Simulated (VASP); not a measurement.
# C (Fd-3m) in VASP: notebook

Runs on C. Level: PBE+D3(BJ). Tasks: relaxation of cell and atoms, single point.

All numbers are computed with VASP 6.6.1; they aren't measurements. Logs are shortened: lines on timing, memory, paths and dates and some standing lists are left out, and cuts for length are marked.

## 1. The cell of the first run

Symmetry: Fd-3m, No. 227, cubic system. Conventional cell: a = 3.554 Å, b = 3.554 Å, c = 3.554 Å, α = 90.00°, β = 90.00°, γ = 90.00°. Within 2.1 Å of C (site symmetry -43m) lie 4 C at 1.54 Å.

## 2. Relaxation of cell and atoms, PBE+D3(BJ), target pressure 1e-06 GPa, at which the enthalpy is minimised

File INCAR:

```
PREC = Accurate ; ENCUT = 600
EDIFF = 1E-7 ; ISMEAR = 0
SIGMA = 0.02 ; LREAL = F
LASPH = T ; NELM = 120
ALGO = Normal ; ISIF = 3
LWAVE = F ; LCHARG = F
GGA = PE ; IVDW = 12
IBRION = 2 ; NSW = 70
EDIFFG = -0.004 ; PSTRESS = 9.999999999999999e-06
GGA_COMPAT = F ; NELMIN = 4
```

File KPOINTS:

```
regular mesh
0
Gamma
  18 18 18
```

File POSCAR:

```
C
1.0
    0.0000000000      1.7771152492      1.7771152492
    1.7771152492      0.0000000000      1.7771152492
    1.7771152492      1.7771152492      0.0000000000
C
2
Direct
    0.0000000000      0.0000000000      0.0000000000
    0.2500000000      0.2500000000      0.2500000000
```

Potentials or basis: VASP PAW PBE potentials, release 64 (C).

Command:

```console
$ cat potpaw_PBE.64/C/POTCAR > POTCAR
$ mpirun -np 1 vasp_std > vasp.out
```

OUTCAR:

```text
PREC = Accurate
   ENCUT = 600
   EDIFF = 1E-7
   ISMEAR = 0
   LREAL = F
   LASPH = T
   NELM = 120
   ISIF = 3
   GGA = PE
   IVDW = 12
   IBRION = 2
   NSW = 70
   EDIFFG = -0.004
   PSTRESS = 9.999999999999999e-06
   NELMIN = 4
 IVDW          = 12

 ion  position               nearest neighbor table
   1  0.000  0.000  0.000-   2 1.54   2 1.54   2 1.54   2 1.54
   2  0.250  0.250  0.250-   1 1.54   1 1.54   1 1.54   1 1.54

  LATTYP: Found a face centered cubic cell.
 ALAT       =     3.5542304984

  Lattice vectors:

 A1 = (   0.0000000000,   1.7771152492,   1.7771152492)
 A2 = (   1.7771152492,   0.0000000000,   1.7771152492)
 A3 = (   1.7771152492,   1.7771152492,   0.0000000000)

Analysis of symmetry for initial positions (statically):
=====================================================================
 Subroutine PRICEL returns:
 Original cell was already a primitive cell.

 Routine SETGRP: Setting up the symmetry group for a
 face centered cubic supercell.

 Subroutine GETGRP returns: Found 48 space group operations
 (whereof 24 operations were pure point group operations)
 out of a pool of 48 trial point group operations.

The static configuration has the point symmetry T_d .
 The point group associated with its full space group is O_h .

Analysis of symmetry for dynamics (positions and initial velocities):
=====================================================================
 Subroutine PRICEL returns:
 Original cell was already a primitive cell.

 Routine SETGRP: Setting up the symmetry group for a
 face centered cubic supercell.

 Subroutine GETGRP returns: Found 48 space group operations
 (whereof 24 operations were pure point group operations)
 out of a pool of 48 trial point group operations.

The dynamic configuration has the point symmetry T_d .
 The point group associated with its full space group is O_h .

 Subroutine INISYM returns: Found 48 space group operations
 (whereof 24 operations are pure point group operations),
 and found     1 'primitive' translations

----------------------------------------------------------------------------------------

                                     Primitive cell

  volume of cell :      11.2248

  direct lattice vectors                    reciprocal lattice vectors
     0.000000000  1.777115249  1.777115249    -0.281354853  0.281354853  0.281354853
     1.777115249  0.000000000  1.777115249     0.281354853 -0.281354853  0.281354853
     1.777115249  1.777115249  0.000000000     0.281354853  0.281354853 -0.281354853

  length of vectors
     2.513220487  2.513220487  2.513220487     0.487320901  0.487320901  0.487320901

  position of ions in fractional coordinates (direct lattice)
     0.000000000  0.000000000  0.000000000
[... 69 lines left out ...]
   PREC   = accura    normal or accurate (medium, high low for compatibility)
   ISTART =      0    job   : 0-new  1-cont  2-samecut
   ICHARG =      2    charge: 1-file 2-atom 10-const
   ISPIN  =      1    spin polarized calculation?
   LNONCOLLINEAR =      F non collinear calculations
   LSORBIT =      F    spin-orbit coupling
   LASPH  =      T    aspherical Exc in radial PAW
   ENCUT  =  600.0 eV  44.10 Ry    6.64 a.u.   5.02  5.02  5.02*2*pi/ulx,y,z
   NELM   =    120;   NELMIN=  4; NELMDL= -5     # of ELM steps
   EDIFF  = 0.1E-06   stopping-criterion for ELM
   LREAL  =      F    real-space projection
   EDIFFG = -.4E-02   stopping-criterion for IOM
   NSW    =     70    number of steps for IOM
   IBRION =      2    ionic relax: 0-MD 1-quasi-New 2-CG
   NFREE  =      1    steps in history (QN), initial steepest desc. (CG)
   ISIF   =      3    stress and relaxation
   ISYM   =      2    0-nonsym 1-usesym 2-fastsym
   POTIM  = 0.5000    time-step for ionic-motion
   TEBEG  =    0.0;   TEEND  =   0.0 temperature during run
   PSTRESS=    0.0 pullay stress
   NELECT =       8.0000    total number of electrons
   NUPDOWN=      -1.0000    fix difference up-down
   EMIN   =  10.00;   EMAX   =-10.00  energy-range for DOS
   EFERMI =   0.00;   METHOD = LEGACY
   ISMEAR =     0;   SIGMA  =   0.02  broadening in eV -4-tet -1-fermi 0-gaus
   EFERMI_NEDOS =   21; number of points for ismear=-14 and -15
   IALGO  =     38    algorithm
   IMIX   =      4    mixing-type and parameters
     AMIX     =   0.40;   BMIX     =  1.00
     AMIX_MAG =   1.60;   BMIX_MAG =  1.00
  volume/ion in A,a.u.               =       5.61        37.87
  Fermi-wavevector in a.u.,A,eV,Ry     =   1.462332  2.763406 29.094890  2.138414
  Thomas-Fermi vector in A             =   2.578558
   LORBIT       =      0    0 simple, 1 ext, 2 COOP (PROOUT), +10 PAW based schemes
   GGA     = PE    functional components
   LHFCALC =     F    Hartree Fock is set to
   AEXX    =    0.0000 exact exchange contribution
   IVDW    =    12    specifies the selected vdW correction
   LEPSILON=     F    determine dielectric tensor
   LRPA    =     F    only Hartree local field effects (RPA)
 conjugate gradient relaxation of ions
 non-spin polarized calculation
 Gauss-broadening in eV      SIGMA  =   0.02
  energy-cutoff  :      600.00
  volume of cell :       11.22
 maximum number of plane-waves:       388
   NGX =  9   NGY =  9   NGZ =  9

--------------------------------------- Ionic step        1  -------------------------------------------

 number of electron       7.9999999 magnetization

 Free energy of the ion-electron system (eV)
  ---------------------------------------------------
  ext. energy  EPLUGINS =         0.00000000
  ---------------------------------------------------
  free energy    TOTEN  =       -18.18645708 eV

  energy without entropy =      -18.18645708  energy(sigma->0) =      -18.18645708

------------------------ aborting loop because EDIFF is reached ----------------------------------------

 Edisp (eV)   -0.38664

 E8    (eV) :    -0.1113
[... 75 lines left out ...]
--------------------------------------- Ionic step        3  -------------------------------------------

 number of electron       7.9999999 magnetization

 Free energy of the ion-electron system (eV)
  ---------------------------------------------------
  ext. energy  EPLUGINS =         0.00000000
  ---------------------------------------------------
  free energy    TOTEN  =       -18.18742515 eV

  energy without entropy =      -18.18742515  energy(sigma->0) =      -18.18742515

 E-fermi :   9.9376     XC(G=0): -13.2921

 val. band max:        9.8480573581   @ k =   0.0000   0.0000   0.0000
 cond. band min:      14.0143929131   @ k =   0.3889   0.3889   0.0000
 fundamental gap:      4.1663355550
 Fermi energy:         9.9375976583

 k-point     1 :       0.0000    0.0000    0.0000
  band No.  band energies     occupation
      1     -11.7395      2.00000
      2       9.8481      2.00000
      3       9.8481      2.00000
      4       9.8481      2.00000
      5      15.4610      0.00000
      6      15.4610      0.00000
      7      15.4610      0.00000
      8      23.3688      0.00000
[... 243 lines left out ...]
 k-point    24 :      -0.2222    0.0556    0.0000
  band No.  band energies     occupation
      1     -10.0634      2.00000
      2       3.5714      2.00000
      3       7.3750      2.00000
      4       8.4887      2.00000
      5      17.2728      0.00000
      6      18.1034      0.00000
      7      18.2249      0.00000
      8      24.3374      0.00000

 [... further k-points ...]

------------------------ aborting loop because EDIFF is reached ----------------------------------------

 Edisp (eV)   -0.38575

 E8    (eV) :    -0.1110
[... 29 lines left out ...]
  energy  without entropy=      -18.5731795502  energy(sigma->0) =      -18.57317955

  enthalpy is  TOTEN    =       -18.5731794800 eV   P V=        0.0000000702

 reached required accuracy - stopping structural energy minimisation
```

OSZICAR:

```text
N       E                     dE             d eps       ncg     rms          rms(c)
DAV:   1     0.264351012941E+01    0.26435E+01   -0.54716E+03  3192   0.111E+03
[... 18 lines left out ...]
DAV:   6    -0.181884134410E+02    0.87007E-08   -0.81433E-10  1560   0.370E-04
   2 F= -.18573049E+02 E0= -.18573049E+02  d E =0.483293E-04
       N       E                     dE             d eps       ncg     rms          rms(c)
DAV:   1    -0.181874622744E+02    0.95118E-03   -0.26221E-03  3720   0.535E-01    0.464E-02
DAV:   2    -0.181874352114E+02    0.27063E-04   -0.22150E-05  3448   0.467E-02    0.241E-02
DAV:   3    -0.181874250953E+02    0.10116E-04   -0.22375E-05  3384   0.377E-02    0.378E-03
DAV:   4    -0.181874251526E+02   -0.57297E-07   -0.43884E-08  3000   0.295E-03
   3 F= -.18573179E+02 E0= -.18573179E+02  d E =-.824195E-04
```

CONTCAR:

```text
C
   1.00000000000000
     0.0000000000000000    1.7784787351345501    1.7784787351345501
     1.7784787351345501    0.0000000000000000    1.7784787351345501
     1.7784787351345501    1.7784787351345501    0.0000000000000000
  C
     2
Direct
     0.0000000000000000    0.0000000000000000    0.0000000000000000
     0.2500000000000000    0.2500000000000000    0.2500000000000000

  0.00000000E+00  0.00000000E+00  0.00000000E+00
  0.00000000E+00  0.00000000E+00  0.00000000E+00
```

Wall time 21 s (1 thread of Intel Xeon 8481C, shared host); peak memory 0.14 GiB.

Results:

```yaml
Free_energy: -18.5732 eV
Relaxed_volume: 5.63 Å³/atom
Relaxed_cell: a = 2.515 Å, b = 2.515 Å, c = 2.515 Å, α = 60.00°, β = 60.00°, γ = 60.00°
Space_group_after_relaxing_to_0.1_Å: Fd-3m (No. 227)
Energy_change_on_relaxing_the_run_minimises_the_enthalpy: -0.0 meV/atom
Ionic_steps: 3
Pressure_after_relaxing: 0.0 GPa
Band_gap_on_the_k_mesh: 4.17 eV (least direct gap 5.61 eV)
Dispersion_energy_per_atom: -0.193 eV
```

Final structure:
```cif
data_structure
_symmetry_space_group_name_H-M 'P 1'
_symmetry_Int_Tables_number 1
_cell_length_a 2.5151
_cell_length_b 2.5151
_cell_length_c 2.5151
_cell_angle_alpha 60.000
_cell_angle_beta 60.000
_cell_angle_gamma 60.000
_cell_volume 11.25
loop_
_atom_site_label
_atom_site_type_symbol
_atom_site_fract_x
_atom_site_fract_y
_atom_site_fract_z
_atom_site_occupancy
C1 C 0.00000 0.00000 0.00000 1
C2 C 0.25000 0.25000 0.25000 1
```

Levels at points of the mesh, in eV from the valence-band top:
| k point | band 2 | band 3 | band 4 | band 5 | band 6 | band 7 |
| --- | --- | --- | --- | --- | --- | --- |
| (0.00, 0.00, 0.00) | 0.00 | 0.00 | 0.00 | 5.61 | 5.61 | 5.61 |
| (0.50, 0.00, 0.00) | -13.46 | -2.82 | -2.82 | 8.49 | 8.49 | 8.96 |
| (0.50, 0.50, 0.00) | -12.82 | -6.35 | -6.35 | 4.78 | 4.78 | 16.93 |

Caveat: the cell is relaxed towards a set pressure, so the run minimises the enthalpy, not the energy.

## 3. Relaxation of cell and atoms, PBE+D3(BJ), target pressure 8 GPa, at which the enthalpy is minimised

This run uses another cell than the first one, of 5.55 Å³/atom.

File INCAR:

```
SYSTEM = C
  PREC = Accurate
  ENCUT = 600
  EDIFF = 1E-7
  ISMEAR = 0
  SIGMA = 0.02
  LREAL = .False.
  LASPH = .True.
  NELM = 120
  ALGO = Normal
  ISIF = 3
  LWAVE = .False.
  LCHARG = .False.
  GGA = PE
  IVDW = 12
  IBRION = 2
  NSW = 70
  EDIFFG = -0.004
  PSTRESS = 80.0
  GGA_COMPAT = .False.
  NELMIN = 4
```

File KPOINTS:

```
regular mesh
0
Gamma
  18 18 18
  0 0 0
```

File POSCAR:

```
C
1.0
    0.0000000000      1.7706545097      1.7706545097
    1.7706545097      0.0000000000      1.7706545097
    1.7706545097      1.7706545097      0.0000000000
C
2
Direct
    0.0000000000      0.0000000000      0.0000000000
    0.2500000000      0.2500000000      0.2500000000
```

Potentials or basis: VASP PAW PBE potentials, release 64 (C).

Command:

```console
$ cat potpaw_PBE.64/C/POTCAR > POTCAR
$ mpirun -np 1 vasp_std > vasp.out
```

Wall time 26 s (1 thread of Intel Xeon (Emerald Rapids), shared host); peak memory 0.14 GiB.

It converged, with:

```
Free energy                                                : -18.5678 eV
Relaxed volume                                             : 5.53 Å³/atom
Relaxed cell                                               : a = 2.501 Å, b = 2.501 Å, c = 2.501 Å, α = 60.00°, β = 60.00°, γ = 60.00°
Space group after relaxing (to 0.1 Å)                      : Fd-3m (No. 227)
Energy change on relaxing (the run minimises the enthalpy) : +1.0 meV/atom
Ionic steps                                                : 3
Pressure after relaxing                                    : 8.0 GPa
Band gap on the k mesh                                     : 4.20 eV (least direct gap 5.66 eV)
Dispersion energy per atom                                 : -0.196 eV
```

The path:
```
step  energy change (eV)  largest force (eV/Å)  pressure (GPa)  volume (Å³)
   1              0.0000                0.0000            6.02        11.10
   2              0.0057                0.0000           10.71        10.99
   3              0.0021                0.0000            8.01        11.06
```

Final structure:
```xyz
2
Lattice="0.0000 1.7681 1.7681 1.7681 0.0000 1.7681 1.7681 1.7681 0.0000" Properties=species:S:1:pos:R:3 pbc="T T T"
C     0.0000    0.0000    0.0000
C     0.8841    0.8841    0.8841
```

Levels at points of the mesh, in eV from the valence-band top:
| k point | band 1 | band 2 | band 3 | band 4 | band 5 | band 6 | band 7 | band 8 |
| --- | --- | --- | --- | --- | --- | --- | --- | --- |
| (0.00, 0.00, 0.00) | -21.83 | 0.00 | 0.00 | 0.00 | 5.66 | 5.66 | 5.66 | 13.93 |
| (0.50, 0.00, 0.00) | -15.90 | -13.66 | -2.87 | -2.87 | 8.57 | 8.57 | 9.20 | 15.93 |
| (0.50, 0.50, 0.00) | -12.95 | -12.95 | -6.46 | -6.46 | 4.81 | 4.81 | 17.20 | 17.20 |

Caveat: the cell is relaxed towards a set pressure, so the run minimises the enthalpy, not the energy. A k mesh can miss the band edges.

## 4. Single point, PBE+D3(BJ)

This run uses another cell than the first one, of 5.58 Å³/atom.

File INCAR:

```
SYSTEM = C
PREC     = Accurate       ! precision mode
ENCUT    = 600            ! plane-wave cutoff, eV
EDIFF    = 1E-6           ! SCF threshold, eV
ISMEAR   = 0              ! smearing method
SIGMA    = 0.02           ! smearing width, eV
LREAL    = .FALSE.        ! projectors in reciprocal space
LASPH    = .TRUE.         ! aspherical terms in the spheres
NELM     = 120            ! most SCF steps
ALGO     = Normal         ! electronic algorithm
ISIF     = 2              ! what is computed and relaxed
LWAVE    = .FALSE.        ! write WAVECAR
LCHARG   = .TRUE.         ! write CHGCAR
GGA      = PE             ! functional
IVDW     = 12             ! dispersion correction
LELF     = .TRUE.         ! ELF
LVHAR    = .TRUE.       
NBANDS   = 11             ! bands
GGA_COMPAT= .FALSE.
```

File KPOINTS:

```
Automatic mesh
0
G
  12 12 12
  0 0 0
```

File POSCAR:

```
C
1.0
    0.0000000000      1.7731621341      1.7731621341
    1.7731621341      0.0000000000      1.7731621341
    1.7731621341      1.7731621341      0.0000000000
C
2
Direct
    0.0000000000      0.0000000000      0.0000000000
    0.2500000000      0.2500000000      0.2500000000
```

Potentials or basis: VASP PAW PBE potentials, release 64 (C).

Command:

```console
$ cat potpaw_PBE.64/C/POTCAR > POTCAR
$ mpirun -np 1 vasp_std > vasp.out
```

OUTCAR:

```text
SYSTEM = C
   PREC = Accurate
   ENCUT = 600
   EDIFF = 1E-6
   ISMEAR = 0
   LREAL = .FALSE.
   LASPH = .TRUE.
   NELM = 120
   ISIF = 2
   GGA = PE
   IVDW = 12
 IVDW          = 12

 ion  position               nearest neighbor table
   1  0.000  0.000  0.000-   2 1.54   2 1.54   2 1.54   2 1.54
   2  0.250  0.250  0.250-   1 1.54   1 1.54   1 1.54   1 1.54

  LATTYP: Found a face centered cubic cell.
 ALAT       =     3.5463242682
[... 524 lines left out ...]
     11      34.8731      0.00000

 [... further k-points ...]

------------------------ aborting loop because EDIFF is reached ----------------------------------------

 Edisp (eV)   -0.38922

 E8    (eV) :    -0.1120

  FORCE on cell =-STRESS in cart. coord.  units (eV):
  Direction    XX          YY          ZZ          XY          YZ          ZX
  --------------------------------------------------------------------------------------
  -------------------------------------------------------------------------------------
  Total       0.28243     0.28243     0.28243    -0.00000    -0.00000     0.00000
  in kB      40.58246    40.58246    40.58246    -0.00000    -0.00000     0.00000
  external pressure =       40.58 kB  Pullay stress =        0.00 kB

 VOLUME and BASIS-vectors are now :
 -----------------------------------------------------------------------------
  energy-cutoff  :      600.00
  volume of cell :       11.15
      direct lattice vectors                 reciprocal lattice vectors
     0.000000000  1.773162134  1.773162134    -0.281982110  0.281982110  0.281982110
     1.773162134  0.000000000  1.773162134     0.281982110 -0.281982110  0.281982110
     1.773162134  1.773162134  0.000000000     0.281982110  0.281982110 -0.281982110

 POSITION                                       TOTAL-FORCE (eV/Angst)
 -----------------------------------------------------------------------------------
      0.00000      0.00000      0.00000         0.000000      0.000000      0.000000
      0.88658      0.88658      0.88658        -0.000000     -0.000000     -0.000000
 -----------------------------------------------------------------------------------
    total drift:                                0.000000      0.000000      0.000000

  FREE ENERGIE OF THE ION-ELECTRON SYSTEM (eV)
  ---------------------------------------------------
  free  energy   TOTEN  =       -18.5715633437 eV

  energy  without entropy=      -18.5715633437  energy(sigma->0) =      -18.57156334
```

OSZICAR:

```text
N       E                     dE             d eps       ncg     rms          rms(c)
DAV:   1     0.381203066502E+01    0.38120E+01   -0.52845E+03  1616   0.811E+02
DAV:   2    -0.183522722701E+02   -0.22164E+02   -0.21325E+02  2061   0.136E+02
DAV:   3    -0.188529146080E+02   -0.50064E+00   -0.49904E+00  1865   0.157E+01
DAV:   4    -0.188537953078E+02   -0.88070E-03   -0.88068E-03  1705   0.812E-01
DAV:   5    -0.188537963290E+02   -0.10212E-05   -0.10212E-05  1817   0.268E-02    0.565E+00
DAV:   6    -0.183499364987E+02    0.50386E+00   -0.26260E-01  1620   0.363E+00    0.337E+00
DAV:   7    -0.181804198192E+02    0.16952E+00   -0.32019E-01  1704   0.406E+00    0.777E-01
DAV:   8    -0.181822805292E+02   -0.18607E-02   -0.90314E-03  1659   0.716E-01    0.442E-02
DAV:   9    -0.181823186484E+02   -0.38119E-04   -0.61595E-05  1867   0.635E-02    0.246E-02
DAV:  10    -0.181823393246E+02   -0.20676E-04   -0.15359E-05  1683   0.348E-02    0.527E-03
DAV:  11    -0.181823394022E+02   -0.77580E-07   -0.24745E-07  1389   0.461E-03
   1 F= -.18571563E+02 E0= -.18571563E+02  d E =-.182827E-11
```

Run time: 12 s. Hardware: 1 thread of Intel Xeon 8481C, shared host; peak memory 0.14 GiB.

What came out:

| Item | Value |
| --- | --- |
| Free energy | -18.5716 eV |
| Pressure | 4.1 GPa |
| Band gap on the k mesh | 4.19 eV (least direct gap 5.64 eV) |
| Dispersion energy per atom | -0.195 eV |

Caveat: the cell stands under pressure. A k mesh can miss the band edges.

## 5. The runs side by side

| task | cell | k mesh | gap on the mesh (eV) | pressure (GPa) |
| --- | --- | --- | --- | --- |
| relaxation of cell and atoms | relaxed to 1e-06 GPa from a = 2.513 Å, angles 60.0°, 2 atoms | 18 × 18 × 18 | 4.17 | 0.0 |
| relaxation of cell and atoms | relaxed to 8 GPa from a = 2.504 Å, angles 60.0°, 2 atoms | 18 × 18 × 18 | 4.20 | 8.0 |
| single point | a = 2.508 Å, angles 60.0°, 2 atoms | 12 × 12 × 12 | 4.19 | 4.1 |

Alike in all rows: level PBE+D3(BJ); potentials or basis VASP PAW PBE potentials, release 64 (C); no spin polarisation; cutoff (eV) 600; smearing gaussian 0.02 eV.

Caveats: the cell is relaxed towards a set pressure, so the run minimises the enthalpy, not the energy (at least some runs); the cell stands under pressure (at least some runs).

Total energies depend on the potentials used, so only differences within one code and one set of settings carry meaning.
